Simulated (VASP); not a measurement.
Here is a VASP 6.6.1 calculation.

The input POSCAR:

```
ZrS2
1.0
    1.8152410000      1.0480300000      6.2865960000
   -1.8152410000      1.0480300000      6.2865960000
    0.0000000000     -2.0960600000      6.2865960000
Zr S
1 2
Direct
   -0.0099697413      0.0206454773     -0.0053574365
    0.3904356958      0.5051615090      0.3825891141
    0.2151586515      0.2867177448      0.2605457476
```

Contents of INCAR.step1:

```
PREC = Accurate
ENCUT = 440
ISMEAR = -1
SIGMA = 0.112
LREAL = F
LASPH = T
NELM = 120
NBANDS = 19
GGA = PE
ALGO = Normal
EDIFF = 1E-5
LWAVE = T
LCHARG = F
GGA_COMPAT = F
```

Contents of INCAR.step2:

```
PREC = Accurate
ENCUT = 440
EDIFF = 1E-6
ISMEAR = -1
SIGMA = 0.112
LREAL = F
LASPH = T
NELM = 120
ALGO = Normal
ISIF = 2
LWAVE = F
LCHARG = T
METAGGA = R2SCAN
LMIXTAU = T
LELF = T
LVHAR = T
NBANDS = 19
ISTART = 1
GGA_COMPAT = F
```

File KPOINTS:

```
regular mesh
0
Gamma
  4 4 4
```

Potentials or basis: VASP PAW PBE potentials, release 64 (Zr_sv, S).

Launch:

```sh
$ cat potpaw_PBE.64/Zr_sv/POTCAR potpaw_PBE.64/S/POTCAR > POTCAR
$ cp INCAR.step1 INCAR
$ mpirun -np 1 vasp_std > vasp.out
$ cp INCAR.step2 INCAR
$ mpirun -np 1 vasp_std > vasp.out
```

Problem. Estimate the largest force.

Solution. 1.602 eV/Å.

Problem. Estimate the pressure.

Solution. -4.7 GPa.

Problem. Predict the band gap on the k mesh.

Solution. 0.50 eV (least direct gap 1.39 eV).

Stress tensor (GPa, compression positive):
```
-4.00 -0.26  0.03
-0.26 -3.53 -0.39
 0.03 -0.39 -6.49
```

Caveat: the k points lie up to 0.51 Å⁻¹ apart; the atoms stand as in a frame of molecular dynamics; the PAW data sets were made with another functional, which shifts forces and pressure a little. A k mesh can miss the band edges.

The r2SCAN single point behind this (3 atoms in its input) took 6.9 min of wall time on one MPI rank of AMD EPYC 7R43 (Zen 3). The host was shared with other jobs, which can slow a run.
